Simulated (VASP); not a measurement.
# MnPt (P4/mmm) in VASP: further runs

The runs below take MnPt through single point, with LDA.

All numbers are computed with VASP 6.6.1; they aren't measurements. Logs are shortened: lines on timing, memory, paths and dates and some standing lists are left out, and cuts for length are marked.

## Step 1: The cell of the first run

The structure is tetragonal, space group P4/mmm (No. 123). Conventional cell: a = 2.762 Å, b = 2.762 Å, c = 3.566 Å, α = 90.00°, β = 90.00°, γ = 90.00°. Within 3.6 Å of Mn (site symmetry 4/mmm) lie 8 Pt at 2.64 Å and 6 Mn at 2.76 to 3.57 Å. Pt (site symmetry 4/mmm) has 8 Mn at 2.64 Å and 6 Pt at 2.76 to 3.57 Å within 3.6 Å.

## Step 2: Single point, LDA

INCAR

```
  ALGO = Fast
  EDIFF = 1E-6
  ENCUT = 520
  GGA = CA
  ISIF = 2
  ISMEAR = 0
  LASPH = T
  LCHARG = F
  LREAL = F
  LWAVE = F
  NBANDS = 18
  NELM = 100
  PREC = Accurate
  SIGMA = 0.05
```

KPOINTS

```
k-points
0
Gamma
  16 16 12
```

POSCAR

```
MnPt
1.0
    2.7618001113      0.0000000000      0.0000000000
    0.0000000000      2.7618001113      0.0000000000
    0.0000000000      0.0000000000      3.5661764729
Mn Pt
1 1
Direct
    0.0000000000      0.0000000000      0.0000000000
    0.5000000000      0.5000000000      0.5000000000
```

Potentials or basis: VASP PAW LDA potentials, release 64 (Mn_pv, Pt).

On the command line:

```sh
> cat potpaw_LDA.64/Mn_pv/POTCAR potpaw_LDA.64/Pt/POTCAR > POTCAR
> mpirun -np 1 vasp_std > vasp.out
```

OUTCAR:

```text
EDIFF = 1E-6
   ENCUT = 520
   GGA = CA
   ISIF = 2
   ISMEAR = 0
   LASPH = T
   LREAL = F
   NELM = 100
   PREC = Accurate

 ion  position               nearest neighbor table
   1  0.000  0.000  0.000-   2 2.64   2 2.64   2 2.64   2 2.64   2 2.64   2 2.64   2 2.64   2 2.64

   2  0.500  0.500  0.500-   1 2.64   1 2.64   1 2.64   1 2.64   1 2.64   1 2.64   1 2.64   1 2.64

  LATTYP: Found a simple tetragonal cell.
 ALAT       =     2.7618001113
 C/A-ratio  =     1.2912507528

  Lattice vectors:

 A1 = (   2.7618001113,   0.0000000000,   0.0000000000)
 A2 = (   0.0000000000,   2.7618001113,   0.0000000000)
 A3 = (   0.0000000000,   0.0000000000,   3.5661764729)

Analysis of symmetry for initial positions (statically):
=====================================================================
 Subroutine PRICEL returns:
 Original cell was already a primitive cell.

 Routine SETGRP: Setting up the symmetry group for a
 simple tetragonal supercell.

 Subroutine GETGRP returns: Found 16 space group operations
 (whereof 16 operations were pure point group operations)
 out of a pool of 16 trial point group operations.

The static configuration has the point symmetry D_4h.

Analysis of symmetry for dynamics (positions and initial velocities):
=====================================================================
 Subroutine PRICEL returns:
 Original cell was already a primitive cell.

 Routine SETGRP: Setting up the symmetry group for a
 simple tetragonal supercell.

 Subroutine GETGRP returns: Found 16 space group operations
 (whereof 16 operations were pure point group operations)
 out of a pool of 16 trial point group operations.

The dynamic configuration has the point symmetry D_4h.

 Subroutine INISYM returns: Found 16 space group operations
 (whereof 16 operations are pure point group operations),
 and found     1 'primitive' translations

----------------------------------------------------------------------------------------

                                     Primitive cell

  volume of cell :      27.2012

  direct lattice vectors                    reciprocal lattice vectors
     2.761800111  0.000000000  0.000000000     0.362082685  0.000000000  0.000000000
     0.000000000  2.761800111  0.000000000     0.000000000  0.362082685  0.000000000
     0.000000000  0.000000000  3.566176473     0.000000000  0.000000000  0.280412371

  length of vectors
     2.761800111  2.761800111  3.566176473     0.362082685  0.362082685  0.280412371

  position of ions in fractional coordinates (direct lattice)
     0.000000000  0.000000000  0.000000000
     0.500000000  0.500000000  0.500000000

  ion indices of the primitive-cell ions
   primitive index   ion index
                 1           1
                 2           2

----------------------------------------------------------------------------------------

 KPOINTS: k-points

Automatic generation of k-mesh.
 Grid dimensions read from file:
 generate k-points for:   16   16   12

 Generating k-lattice:

  Cartesian coordinates                     Fractional coordinates (reciprocal lattice)
     0.022630168  0.000000000  0.000000000     0.062500000  0.000000000  0.000000000
     0.000000000  0.022630168  0.000000000     0.000000000  0.062500000  0.000000000
     0.000000000  0.000000000  0.023367698     0.000000000  0.000000000  0.083333333

  Length of vectors
     0.022630168  0.022630168  0.023367698

  Shift w.r.t. Gamma in fractional coordinates (k-lattice)
     0.000000000  0.000000000  0.000000000

 Subroutine IBZKPT returns following result:
 ===========================================

 Found    315 irreducible k-points:

 Following reciprocal coordinates:
            Coordinates               Weight
  0.000000  0.000000  0.000000      1.000000
  0.062500  0.000000  0.000000      4.000000
  0.125000  0.000000  0.000000      4.000000
  0.187500  0.000000  0.000000      4.000000
  0.250000  0.000000  0.000000      4.000000
  0.312500  0.000000  0.000000      4.000000
[... 16 lines left out ...]
  0.437500  0.125000  0.000000      8.000000
  0.500000  0.125000  0.000000      4.000000
 [... further k-points ...]
   k-points           NKPTS =    315   k-points in BZ     NKDIM =    315   number of bands    NBANDS=     18
   number of dos      NEDOS =    301   number of ions     NIONS =      2
   total plane-waves  NPLWV =  16128
   dimension x,y,z NGX =    24 NGY =   24 NGZ =   28
   dimension x,y,z NGXF=    48 NGYF=   48 NGZF=   56
   ions per type =               1   1
   NGX,Y,Z   is equivalent  to a cutoff of  14.45, 14.45, 13.05 a.u.
   NGXF,Y,Z  is equivalent  to a cutoff of  28.89, 28.89, 26.11 a.u.
 SYSTEM =  unknown system
   PREC   = accura    normal or accurate (medium, high low for compatibility)
   ISTART =      0    job   : 0-new  1-cont  2-samecut
   ICHARG =      2    charge: 1-file 2-atom 10-const
   ISPIN  =      1    spin polarized calculation?
   LNONCOLLINEAR =      F non collinear calculations
   LSORBIT =      F    spin-orbit coupling
   LASPH  =      T    aspherical Exc in radial PAW
   ENCUT  =  520.0 eV  38.22 Ry    6.18 a.u.   5.14  5.14  6.63*2*pi/ulx,y,z
   NELM   =    100;   NELMIN=  2; NELMDL= -5     # of ELM steps
   EDIFF  = 0.1E-05   stopping-criterion for ELM
   LREAL  =      F    real-space projection
   EDIFFG = 0.1E-04   stopping-criterion for IOM
   NSW    =      0    number of steps for IOM
   IBRION =     -1    ionic relax: 0-MD 1-quasi-New 2-CG
   NFREE  =      0    steps in history (QN), initial steepest desc. (CG)
   ISIF   =      2    stress and relaxation
   ISYM   =      2    0-nonsym 1-usesym 2-fastsym
   POTIM  = 0.5000    time-step for ionic-motion
   TEBEG  =    0.0;   TEEND  =   0.0 temperature during run
   PSTRESS=    0.0 pullay stress
   NELECT =      23.0000    total number of electrons
   NUPDOWN=      -1.0000    fix difference up-down
   EMIN   =  10.00;   EMAX   =-10.00  energy-range for DOS
   EFERMI =   0.00;   METHOD = LEGACY
   ISMEAR =     0;   SIGMA  =   0.05  broadening in eV -4-tet -1-fermi 0-gaus
   EFERMI_NEDOS =   21; number of points for ismear=-14 and -15
   IALGO  =     68    algorithm
   IMIX   =      4    mixing-type and parameters
     AMIX     =   0.40;   BMIX     =  1.00
     AMIX_MAG =   1.60;   BMIX_MAG =  1.00
  volume/ion in A,a.u.               =      13.60        91.78
  Fermi-wavevector in a.u.,A,eV,Ry     =   1.548062  2.925413 32.606305  2.396496
  Thomas-Fermi vector in A             =   2.653066
   LORBIT       =      0    0 simple, 1 ext, 2 COOP (PROOUT), +10 PAW based schemes
   GGA     = CA    functional components
   LHFCALC =     F    Hartree Fock is set to
   AEXX    =    0.0000 exact exchange contribution
   IVDW    =     0    specifies the selected vdW correction
   LEPSILON=     F    determine dielectric tensor
   LRPA    =     F    only Hartree local field effects (RPA)
 non-spin polarized calculation
 RMM-DIIS sequential band-by-band and
 Gauss-broadening in eV      SIGMA  =   0.05
  energy-cutoff  :      520.00
  volume of cell :       27.20
 maximum number of plane-waves:       752
 NGX is ok and might be reduce to    24
   NGX = 11   NGY = 11   NGZ = 13

 number of electron      22.9999997 magnetization

 Free energy of the ion-electron system (eV)
  ---------------------------------------------------
  ext. energy  EPLUGINS =         0.00000000
  ---------------------------------------------------
  free energy    TOTEN  =       -17.40555302 eV

  energy without entropy =      -17.39902142  energy(sigma->0) =      -17.40228722

 E-fermi :  10.3809     XC(G=0): -13.6682

 val. band max:       10.3808062696   @ k =   0.2500   0.0625   0.1667
 cond. band min:      10.3815224260   @ k =   0.5000   0.5000   0.0000
 fundamental gap:      0.0007161564
 Fermi energy:        10.3809066610

 k-point     1 :       0.0000    0.0000    0.0000
  band No.  band energies     occupation
      1     -37.2370      2.00000
      2     -37.1370      2.00000
      3     -37.1370      2.00000
      4       0.7863      2.00000
      5       4.0144      2.00000
      6       4.0882      2.00000
[... 10 lines left out ...]
     17      21.6480      0.00000
     18      22.2646      0.00000

 k-point     2 :       0.0625    0.0000    0.0000
  band No.  band energies     occupation
      1     -37.2366      2.00000
      2     -37.1426      2.00000
      3     -37.1366      2.00000
      4       0.8880      2.00000
      5       4.0705      2.00000
      6       4.1523      2.00000
[... 10 lines left out ...]
     17      21.8563      0.00000
     18      22.3679      0.00000

 k-point     3 :       0.1250    0.0000    0.0000
  band No.  band energies     occupation
      1     -37.2355      2.00000
      2     -37.1584      2.00000
      3     -37.1354      2.00000
      4       1.1843      2.00000
      5       4.1973      2.00000
      6       4.3783      2.00000
[... 10 lines left out ...]
     17      22.3790      0.00000
     18      22.4508      0.00000

 k-point     4 :       0.1875    0.0000    0.0000
  band No.  band energies     occupation
      1     -37.2338      2.00000
      2     -37.1821      2.00000
      3     -37.1336      2.00000
      4       1.6473      2.00000
      5       4.3817      2.00000
      6       4.7549      2.00000
[... 375 lines left out ...]
      4       3.8048      2.00000
      5       5.3851      2.00000
      6       5.6520      2.00000
[... 10 lines left out ...]
     17      22.0807      0.00000
     18      23.8263      0.00000

 k-point    23 :       0.4375    0.1250    0.0000
  band No.  band energies     occupation
      1     -37.2740      2.00000
      2     -37.2248      2.00000
      3     -37.1466      2.00000
      4       4.2651      2.00000
      5       5.4837      2.00000
      6       5.5775      2.00000
[... 10 lines left out ...]
     17      22.3530      0.00000
     18      23.8146      0.00000

 k-point    24 :       0.5000    0.1250    0.0000
  band No.  band energies     occupation
      1     -37.2794      2.00000
      2     -37.2244      2.00000
      3     -37.1462      2.00000
      4       4.4589      2.00000
      5       5.4256      2.00000
      6       5.6308      2.00000
[... 10 lines left out ...]
     17      22.7600      0.00000
     18      23.6073      0.00000

 [... further k-points ...]

------------------------ aborting loop because EDIFF is reached ----------------------------------------

  FORCE on cell =-STRESS in cart. coord.  units (eV):
  Direction    XX          YY          ZZ          XY          YZ          ZX
  --------------------------------------------------------------------------------------
  -------------------------------------------------------------------------------------
  Total       -4.7742449     -4.7742449     -1.4739138      0.0000000      0.0000000     -0.0000000
  in kB     -281.2081859   -281.2081859    -86.8151155      0.0000000      0.0000000     -0.0000000
  external PRESSURE =    -216.4104957 kB  Pullay stress =       0.0000000 kB

 VOLUME and BASIS-vectors are now :
 -----------------------------------------------------------------------------
  energy-cutoff  :      520.00
  volume of cell :       27.20
      direct lattice vectors                 reciprocal lattice vectors
     2.761800111  0.000000000  0.000000000     0.362082685  0.000000000  0.000000000
     0.000000000  2.761800111  0.000000000     0.000000000  0.362082685  0.000000000
     0.000000000  0.000000000  3.566176473     0.000000000  0.000000000  0.280412371

 POSITION                                       TOTAL-FORCE (eV/Angst)
 -----------------------------------------------------------------------------------
      0.00000      0.00000      0.00000         0.000000      0.000000      0.000000
      1.38090      1.38090      1.78309         0.000000      0.000000      0.000000
 -----------------------------------------------------------------------------------
    total drift:                                0.000000      0.000000     -0.000000

  FREE ENERGIE OF THE ION-ELECTRON SYSTEM (eV)
  ---------------------------------------------------
  free  energy   TOTEN  =       -17.4055530192 eV

  energy  without entropy=      -17.3990214179  energy(sigma->0) =      -17.40228722
```

Wall time 61 s (1 thread of Intel Xeon 6975P-C (Granite Rapids), shared host); peak memory 0.26 GiB.

Results:

| Item | Value |
| --- | --- |
| Free energy | -17.4056 eV |
| Pressure | -21.6 GPa |
| Band gap on the k mesh | zero (an odd number of electrons rules out a gap without spin polarisation) |

Caveat: the stress differs along the axes, from -28 to -9 GPa; spin-orbit coupling is left out, which moves the levels of the heavy elements; the run has no spin polarisation. Spin polarisation is off, so any magnetic state and its effect on volume and gap are missing.

## Step 3: Single point, LDA, collinear spin, ferromagnetic start

INCAR

```
PREC = Accurate
ENCUT = 520
EDIFF = 1E-6
ISMEAR = 0
SIGMA = 0.05
LREAL = False
LASPH = True
NELM = 150
ALGO = Fast
ISIF = 2
LWAVE = False
LCHARG = False
ISPIN = 2
MAGMOM = 3.5 0
LORBIT = 11
LMAXMIX = 4
NBANDS = 22
```

KPOINTS

```
regular mesh
0
Gamma
  16 16 12
```

POSCAR is that of step 2.

Potentials or basis: VASP PAW LDA potentials, release 64 (Mn_pv, Pt).

On the command line:

```sh
> cat potpaw_LDA.64/Mn_pv/POTCAR potpaw_LDA.64/Pt/POTCAR > POTCAR
> mpirun -np 1 vasp_std > vasp.out
```

Run time: 3.5 min. Hardware: 1 thread of Intel Xeon 6975P-C (Granite Rapids), shared host; peak memory 0.38 GiB.

It converged, with:

```
Free energy                                           : -17.6845 eV
Pressure                                              : -1.5 GPa
Net moment                                            : 3.48 μB per cell
Site moments                                          : Mn +3.10; Pt +0.25 μB
Valence electrons inside the program's atomic spheres : Mn 11.67; Pt 9.50
```

Stress tensor (GPa, compression positive):
```
-1.93  0.00  0.00
 0.00 -1.93  0.00
 0.00  0.00 -0.70
```

Levels at points of the mesh, in eV from the Fermi level:
Spin up:
| k point | band 9 | band 10 | band 11 | band 12 | band 13 | band 14 | band 15 | band 16 | band 17 | band 18 |
| --- | --- | --- | --- | --- | --- | --- | --- | --- | --- | --- |
| (0.00, 0.00, 0.00) | -2.31 | -1.89 | -1.01 | -0.12 | 0.29 | 0.29 | 3.13 | 10.97 | 10.97 | 11.46 |
| (0.50, 0.00, 0.00) | -2.89 | -2.77 | -1.97 | -1.71 | -1.25 | 0.88 | 1.58 | 11.57 | 11.62 | 13.44 |
| (0.50, 0.50, 0.00) | -0.25 | -0.11 | 0.12 | 0.48 | 0.48 | 1.18 | 1.18 | 7.38 | 10.51 | 11.90 |
| (0.00, 0.00, 0.50) | -2.56 | -2.54 | -1.57 | -1.52 | -1.52 | -1.23 | -0.87 | 15.69 | 16.01 | 16.01 |
| (0.50, 0.00, 0.50) | -2.22 | -0.63 | -0.60 | -0.41 | -0.25 | 0.08 | 0.17 | 4.99 | 7.69 | 15.48 |
| (0.50, 0.50, 0.50) | -3.06 | -1.82 | -1.28 | -0.24 | 0.13 | 7.18 | 7.18 | 7.67 | 8.32 | 8.68 |
Spin down:
```csv
k point,band 8,band 9,band 10,band 11,band 12,band 13
"(0.00, 0.00, 0.00)",-2.72,-1.27,-0.05,1.25,2.27,2.37
"(0.50, 0.00, 0.00)",-2.83,-1.80,-0.70,-0.52,0.86,1.32
"(0.50, 0.50, 0.00)",0.38,1.33,1.62,1.62,2.35,2.54
"(0.00, 0.00, 0.50)",-2.37,-2.32,-1.05,-0.91,0.94,0.94
"(0.50, 0.00, 0.50)",-2.65,-0.29,-0.15,0.29,0.75,2.25
"(0.50, 0.50, 0.50)",-1.62,-1.22,-1.22,0.39,1.56,2.72
```

Caveat: spin-orbit coupling is left out, which moves the levels of the heavy elements.
